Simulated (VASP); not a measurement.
GaAs:

```
Ga As
1.0
     0.10738    2.88765    2.88765
     2.88765    0.10738    2.88765
     2.88765    2.88765    0.10738
Ga As
1 1
Cartesian
  0.0000 0.0000 0.0000
  1.4707 1.4707 1.4707
```

| Property | Result |
| --- | --- |
| Program | VASP 6.6.1 |
| Task | relaxation of the atoms |
| Functional | LDA |
| Potentials or basis | VASP PAW LDA potentials, release 64 (Ga_d, As) |
| Cutoff | 520 eV |
| k mesh | 10 × 10 × 10 |
| Occupations | gaussian, width 0.01 eV |
| Spin | no spin polarisation |

At the start: pressure -1.7 GPa; volume 22.74 Å³/atom.

Where does the relaxation end?

Over 3 steps the energy falls by 3.6 meV/atom; space group R3m (No. 160, to 0.1 Å) before and after.

The path:
```
step  energy change (eV)  largest force (eV/Å)  pressure (GPa)
   1              0.0000                0.3243           -1.65
   2             -0.0066                0.0929           -1.87
   3             -0.0071                0.0002           -1.93
```

Final structure:
```yaml
crystal:
  lattice:
    - [0.10738, 2.88765, 2.88765]
    - [2.88765, 0.10738, 2.88765]
    - [2.88765, 2.88765, 0.10738]
  atoms:
    - { symbol: Ga, position: [0.00211, 0.00211, 0.00211] }
    - { symbol: As, position: [0.24789, 0.24789, 0.24789] }
```

Timing: the LDA relaxation behind this (2 atoms in its input) took 1.7 min on one MPI rank of Intel Xeon Platinum 8259CL (Skylake/Cascade Lake). Command: `mpirun -np 1 vasp_std > vasp.out`. The host was shared with other jobs.
